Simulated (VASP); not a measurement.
O, 2 atoms in the cell. It takes space group R-3m (No. 166, trigonal). The conventional cell has a = 2.847 Å, b = 2.847 Å, c = 10.225 Å, α = 90.00°, β = 90.00°, γ = 120.00°. Within 1.6 Å of O (site symmetry 3m) lie 1 O at 1.18 Å. 

- Program: VASP 6.6.1
- Task: relaxation of cell and atoms
- Functional: LDA
- Potentials or basis: VASP PAW LDA potentials, release 64 (O)
- Cutoff: 600 eV
- k mesh: 9 × 9 × 9
- Occupations: methfessel-paxton, width 0.01 eV
- Spin: no spin polarisation
- Target pressure: 30 GPa
- Dipole correction: no
- Further INCAR settings: ALGO = Normal; EDIFF = 1e-07; IBRION = 2; EDIFFG = -0.01; NSW = 60; ISIF = 3

Potentials or basis: VASP PAW LDA potentials, release 64 (O).

Launch:

```console
$ cat potpaw_LDA.64/O/POTCAR > POTCAR
$ mpirun -np 1 vasp_std > vasp.out
```

Hardware: 1 thread of Intel Xeon 8481C (shared host).

Problem. Estimate the wall time of this run.

Solution. Wall time 7.1 min on 1 thread of Intel Xeon 8481C, with other jobs on the host, peak memory 0.16 GiB. Counts: scf iterations 152, k points 85, ion steps 22.
